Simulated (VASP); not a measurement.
# ScAl3As4 (P3m1) in VASP: further runs

ScAl3As4 is run at these levels: PBE; tasks: relaxation of shape and atoms at fixed volume, single point.

Program: VASP 6.6.1. These are calculated values, not measurements. Logs are shortened: lines on timing, memory, paths and dates and some standing lists are left out, and cuts for length are marked.

### 1 The cell of the first run

The structure is trigonal, space group P3m1 (No. 156). The conventional cell has a = 3.830 Å, b = 3.830 Å, c = 12.927 Å, α = 90.00°, β = 90.00°, γ = 120.00°. Sc (site symmetry 3m) has 6 As at 2.53 to 2.92 Å and 1 Al at 2.96 Å within 3.3 Å. Al (site symmetry 3m) has 4 As at 2.35 to 2.45 Å and 1 Sc at 2.96 Å within 3.1 Å. Within 3.1 Å of Al (site symmetry 3m) lie 4 As at 2.35 to 2.37 Å. Al (site symmetry 3m) has 4 As at 2.33 to 2.37 Å within 3.1 Å. Within 3.2 Å of As (site symmetry 3m) lie 3 Al at 2.45 Å and 3 Sc at 2.92 Å. As (site symmetry 3m) has 4 Al at 2.35 to 2.37 Å within 3.1 Å. As (site symmetry 3m) has 4 Al at 2.35 to 2.37 Å within 3.1 Å. Within 3.1 Å of As (site symmetry 3m) lie 1 Al at 2.33 Å and 3 Sc at 2.53 Å.

### 2 Relaxation of shape and atoms at fixed volume, PBE (20.53 Å³/atom)

Contents of INCAR:

```
SYSTEM = ScAl3As4
ALGO = Normal ; EDIFF = 1E-7
EDIFFG = -0.01 ; ENCUT = 600
GGA = PE ; IBRION = 2
ISIF = 4 ; ISMEAR = 0
LASPH = .True. ; LCHARG = .False.
LREAL = .False. ; LWAVE = .False.
NELM = 60 ; NSW = 50
PREC = Accurate ; SIGMA = 0.02
```

Contents of KPOINTS:

```
k-points
0
Gamma
  12 12 2
  0 0 0
```

Contents of POSCAR:

```
ScAl3As4
1.0
    3.8302885130      0.0000000000      0.0000000000
   -1.9151442565      3.3171271560      0.0000000000
    0.0000000000      0.0000000000     12.9269214467
Sc Al As
1 3 4
Direct
    0.0000000000      0.0000000000      0.0891745161
    0.0000000000      0.0000000000      0.3180676954
    0.6666666667      0.3333333333      0.5655532740
    0.3333333333      0.6666666667      0.8128577228
    0.6666666667      0.3333333333      0.2362179102
    0.0000000000      0.0000000000      0.5000245222
    0.6666666667      0.3333333333      0.7476383780
    0.3333333333      0.6666666667      0.9934659814
```

Potentials or basis: VASP PAW PBE potentials, release 64 (Sc_sv, Al, As).

Launch:

```console
> cat potpaw_PBE.64/Sc_sv/POTCAR potpaw_PBE.64/Al/POTCAR potpaw_PBE.64/As/POTCAR > POTCAR
> mpirun -np 1 vasp_std > vasp.out
```

OUTCAR:

```text
SYSTEM = ScAl3As4
   EDIFF = 1E-7
   EDIFFG = -0.01
   ENCUT = 600
   GGA = PE
   IBRION = 2
   ISIF = 4
   ISMEAR = 0
   LASPH = .True.
   LREAL = .False.
   NELM = 60
   NSW = 50
   PREC = Accurate

 ion  position               nearest neighbor table
   1  0.000  0.000  0.089-   8 2.53   8 2.53   8 2.53   5 2.92   5 2.92   5 2.92   2 2.96
   2  0.000  0.000  0.318-   6 2.35   5 2.45   5 2.45   5 2.45   1 2.96
   3  0.667  0.333  0.566-   7 2.35   6 2.37   6 2.37   6 2.37
   4  0.333  0.667  0.813-   8 2.33   7 2.37   7 2.37   7 2.37
   5  0.667  0.333  0.236-   2 2.45   2 2.45   2 2.45   1 2.92   1 2.92   1 2.92
   6  0.000  0.000  0.500-   2 2.35   3 2.37   3 2.37   3 2.37
   7  0.667  0.333  0.748-   3 2.35   4 2.37   4 2.37   4 2.37
   8  0.333  0.667  0.993-   4 2.33   1 2.53   1 2.53   1 2.53

  LATTYP: Found a hexagonal cell.
 ALAT       =     3.8302885130
 C/A-ratio  =     3.3749210804

  Lattice vectors:

 A1 = (   3.8302885130,   0.0000000000,   0.0000000000)
 A2 = (  -1.9151442565,   3.3171271560,   0.0000000000)
 A3 = (   0.0000000000,   0.0000000000,  12.9269214467)

Analysis of symmetry for initial positions (statically):
=====================================================================
 Subroutine PRICEL returns:
 Original cell was already a primitive cell.

 Routine SETGRP: Setting up the symmetry group for a
 hexagonal supercell.

 Subroutine GETGRP returns: Found  6 space group operations
 (whereof  6 operations were pure point group operations)
 out of a pool of 24 trial point group operations.

The static configuration has the point symmetry C_3v.

Analysis of symmetry for dynamics (positions and initial velocities):
=====================================================================
 Subroutine PRICEL returns:
 Original cell was already a primitive cell.

 Routine SETGRP: Setting up the symmetry group for a
 hexagonal supercell.

 Subroutine GETGRP returns: Found  6 space group operations
 (whereof  6 operations were pure point group operations)
 out of a pool of 24 trial point group operations.

The dynamic configuration has the point symmetry C_3v.

 Subroutine INISYM returns: Found  6 space group operations
 (whereof  6 operations are pure point group operations),
 and found     1 'primitive' translations

----------------------------------------------------------------------------------------

                                     Primitive cell

  volume of cell :     164.2437

  direct lattice vectors                    reciprocal lattice vectors
     3.830288513  0.000000000  0.000000000     0.261076939  0.150732841  0.000000000
    -1.915144257  3.317127156  0.000000000     0.000000000  0.301465682  0.000000000
     0.000000000  0.000000000 12.926921447     0.000000000  0.000000000  0.077357939

  length of vectors
     3.830288513  3.830288513 12.926921447     0.301465682  0.301465682  0.077357939

  position of ions in fractional coordinates (direct lattice)
     0.000000000  0.000000000  0.089174516
     0.000000000  0.000000000  0.318067695
     0.666666667  0.333333333  0.565553274
     0.333333333  0.666666667  0.812857723
     0.666666667  0.333333333  0.236217910
     0.000000000  0.000000000  0.500024522
     0.666666667  0.333333333  0.747638378
     0.333333333  0.666666667  0.993465981

  ion indices of the primitive-cell ions
   primitive index   ion index
                 1           1
                 2           2
                 3           3
                 4           4
                 5           5
                 6           6
                 7           7
                 8           8

----------------------------------------------------------------------------------------

 KPOINTS: k-points

Automatic generation of k-mesh.
 Grid dimensions read from file:
 generate k-points for:   12   12    2

 Generating k-lattice:

  Cartesian coordinates                     Fractional coordinates (reciprocal lattice)
     0.021756412  0.012561070  0.000000000     0.083333333 -0.000000000  0.000000000
     0.000000000  0.025122140  0.000000000     0.000000000  0.083333333  0.000000000
     0.000000000  0.000000000  0.038678969     0.000000000  0.000000000  0.500000000

  Length of vectors
     0.025122140  0.025122140  0.038678969

  Shift w.r.t. Gamma in fractional coordinates (k-lattice)
     0.000000000  0.000000000  0.000000000

 Subroutine IBZKPT returns following result:
 ===========================================

 Found     38 irreducible k-points:

 Following reciprocal coordinates:
            Coordinates               Weight
  0.000000  0.000000  0.000000      1.000000
  0.083333  0.000000  0.000000      6.000000
  0.166667  0.000000  0.000000      6.000000
  0.250000  0.000000  0.000000      6.000000
  0.333333  0.000000  0.000000      6.000000
  0.416667  0.000000  0.000000      6.000000
[... 16 lines left out ...]
  0.250000  0.000000  0.500000      6.000000
  0.333333  0.000000  0.500000      6.000000
 [... further k-points ...]
   k-points           NKPTS =     38   k-points in BZ     NKDIM =     38   number of bands    NBANDS=     25
   number of dos      NEDOS =    301   number of ions     NIONS =      8
   total plane-waves  NPLWV = 110592
   dimension x,y,z NGX =    32 NGY =   32 NGZ =  108
   dimension x,y,z NGXF=    64 NGYF=   64 NGZF=  216
   ions per type =               1   3   4
   NGX,Y,Z   is equivalent  to a cutoff of  13.89, 13.89, 13.89 a.u.
   NGXF,Y,Z  is equivalent  to a cutoff of  27.78, 27.78, 27.78 a.u.
 SYSTEM =  ScAl3As4
   PREC   = accura    normal or accurate (medium, high low for compatibility)
   ISTART =      0    job   : 0-new  1-cont  2-samecut
   ICHARG =      2    charge: 1-file 2-atom 10-const
   ISPIN  =      1    spin polarized calculation?
   LNONCOLLINEAR =      F non collinear calculations
   LSORBIT =      F    spin-orbit coupling
   LASPH  =      T    aspherical Exc in radial PAW
   ENCUT  =  600.0 eV  44.10 Ry    6.64 a.u.   7.65  7.65 25.82*2*pi/ulx,y,z
   NELM   =     60;   NELMIN=  2; NELMDL= -5     # of ELM steps
   EDIFF  = 0.1E-06   stopping-criterion for ELM
   LREAL  =      F    real-space projection
   EDIFFG = -.1E-01   stopping-criterion for IOM
   NSW    =     50    number of steps for IOM
   IBRION =      2    ionic relax: 0-MD 1-quasi-New 2-CG
   NFREE  =      1    steps in history (QN), initial steepest desc. (CG)
   ISIF   =      4    stress and relaxation
   ISYM   =      2    0-nonsym 1-usesym 2-fastsym
   POTIM  = 0.5000    time-step for ionic-motion
   TEBEG  =    0.0;   TEEND  =   0.0 temperature during run
   PSTRESS=    0.0 pullay stress
   NELECT =      40.0000    total number of electrons
   NUPDOWN=      -1.0000    fix difference up-down
   EMIN   =  10.00;   EMAX   =-10.00  energy-range for DOS
   EFERMI =   0.00;   METHOD = LEGACY
   ISMEAR =     0;   SIGMA  =   0.02  broadening in eV -4-tet -1-fermi 0-gaus
   EFERMI_NEDOS =   21; number of points for ismear=-14 and -15
   IALGO  =     38    algorithm
   IMIX   =      4    mixing-type and parameters
     AMIX     =   0.40;   BMIX     =  1.00
     AMIX_MAG =   1.60;   BMIX_MAG =  1.00
  volume/ion in A,a.u.               =      20.53       138.55
  Fermi-wavevector in a.u.,A,eV,Ry     =   1.022348  1.931957 14.220737  1.045195
  Thomas-Fermi vector in A             =   2.156022
   LORBIT       =      0    0 simple, 1 ext, 2 COOP (PROOUT), +10 PAW based schemes
   GGA     = PE    functional components
   LHFCALC =     F    Hartree Fock is set to
   AEXX    =    0.0000 exact exchange contribution
   IVDW    =     0    specifies the selected vdW correction
   LEPSILON=     F    determine dielectric tensor
   LRPA    =     F    only Hartree local field effects (RPA)
 conjugate gradient relaxation of ions
 non-spin polarized calculation
 Gauss-broadening in eV      SIGMA  =   0.02
  energy-cutoff  :      600.00
  volume of cell :      164.24
 maximum number of plane-waves:      5572
 NGX is ok and might be reduce to    32

--------------------------------------- Ionic step        1  -------------------------------------------

 number of electron      39.9999999 magnetization

 Free energy of the ion-electron system (eV)
  ---------------------------------------------------
  ext. energy  EPLUGINS =         0.00000000
  ---------------------------------------------------
  free energy    TOTEN  =       -40.12550885 eV

  energy without entropy =      -40.12550885  energy(sigma->0) =      -40.12550885

------------------------ aborting loop because EDIFF is reached ----------------------------------------

  FORCE on cell =-STRESS in cart. coord.  units (eV):
  Direction    XX          YY          ZZ          XY          YZ          ZX
  --------------------------------------------------------------------------------------
  -------------------------------------------------------------------------------------
  Total       11.3861884     11.3861884     11.7304464     -0.0000000      0.0000000      0.0000000
  in kB      111.0708844    111.0708843    114.4290794     -0.0000000      0.0000000      0.0000000
  external PRESSURE =     112.1902827 kB  Pullay stress =       0.0000000 kB
[... 321 lines left out ...]
  energy  without entropy=      -40.1284652412  energy(sigma->0) =      -40.12846524

--------------------------------------- Ionic step        9  -------------------------------------------

 number of electron      40.0000000 magnetization

 Free energy of the ion-electron system (eV)
  ---------------------------------------------------
  ext. energy  EPLUGINS =         0.00000000
  ---------------------------------------------------
  free energy    TOTEN  =       -40.12848558 eV

  energy without entropy =      -40.12848558  energy(sigma->0) =      -40.12848558

 E-fermi :   5.3645     XC(G=0):  -9.6605

 val. band max:        5.1427108120   @ k =   0.0000   0.0000   0.0000
 cond. band min:       5.6324849049   @ k =   0.5000   0.0000   0.5000
 fundamental gap:      0.4897740929
 Fermi energy:         5.3644849791

 k-point     1 :       0.0000    0.0000    0.0000
  band No.  band energies     occupation
      1     -44.0383      2.00000
      2     -22.7921      2.00000
      3     -22.6512      2.00000
      4     -22.6512      2.00000
      5      -7.8248      2.00000
      6      -7.2445      2.00000
[... 661 lines left out ...]
     24       7.5184      0.00000
     25       7.6658      0.00000

 [... further k-points ...]
[... 5 lines left out ...]
  --------------------------------------------------------------------------------------
  -------------------------------------------------------------------------------------
  Total       11.3382462     11.3382462     11.3492933      0.0000000      0.0000000      0.0000000
  in kB      110.6032145    110.6032145    110.7109771      0.0000000      0.0000000      0.0000000
  external PRESSURE =     110.6391353 kB  Pullay stress =       0.0000000 kB
[... 23 lines left out ...]
  FREE ENERGIE OF THE ION-ELECTRON SYSTEM (eV)
  ---------------------------------------------------
  free  energy   TOTEN  =       -40.1284855763 eV

  energy  without entropy=      -40.1284855763  energy(sigma->0) =      -40.12848558

 reached required accuracy - stopping structural energy minimisation
```

Run time: 13 min. Hardware: 1 thread of Intel Xeon 6975P-C (Granite Rapids), shared host; peak memory 0.46 GiB.

Results:

```
Free energy                  : -40.1285 eV
Energy gained by relaxing    : 0.4 meV/atom
Ionic steps                  : 9
Pressure after relaxing      : 11.1 GPa
Largest force after relaxing : 0.010 eV/Å
Band gap on the k mesh       : 0.49 eV (least direct gap 0.93 eV)
```

Forces on the atoms (eV/Å):
```
Sc   0.000  0.000  0.003
Al   0.000  0.000 -0.002
Al   0.000  0.000 -0.004
Al   0.000  0.000 -0.009
As   0.000  0.000 -0.002
As   0.000  0.000 -0.004
As   0.000  0.000  0.008
As   0.000  0.000  0.010
```

Step by step:
```csv
step,energy change (eV),largest force (eV/Å),pressure (GPa),volume (Å³)
1,0.0000,0.1940,11.22,164.24
2,-0.0022,0.0648,11.13,164.24
3,-0.0026,0.0593,11.09,164.24
4,-0.0029,0.0260,11.07,164.24
5,-0.0029,0.0242,11.07,164.24
6,-0.0030,0.0195,11.07,164.24
7,-0.0030,0.0195,11.06,164.24
8,-0.0030,0.0183,11.06,164.24
9,-0.0030,0.0099,11.06,164.24
```

Final structure:
```cif
data_structure
_symmetry_space_group_name_H-M 'P 1'
_symmetry_Int_Tables_number 1
_cell_length_a 3.8241
_cell_length_b 3.8241
_cell_length_c 12.9690
_cell_angle_alpha 90.000
_cell_angle_beta 90.000
_cell_angle_gamma 120.000
_cell_volume 164.24
loop_
_atom_site_label
_atom_site_type_symbol
_atom_site_fract_x
_atom_site_fract_y
_atom_site_fract_z
_atom_site_occupancy
Sc1 Sc 0.00000 0.00000 0.09042 1
Al1 Al 0.00000 0.00000 0.31820 1
Al2 Al 0.66667 0.33333 0.56580 1
Al3 Al 0.33333 0.66667 0.81311 1
As1 As 0.66667 0.33333 0.23543 1
As2 As 0.00000 0.00000 0.49960 1
As3 As 0.66667 0.33333 0.74730 1
As4 As 0.33333 0.66667 0.99314 1
```

Caveat: semilocal functionals underestimate gaps, and a narrow one can read as zero. A k mesh can miss the band edges.

(Part 1 of 2 ends here.)
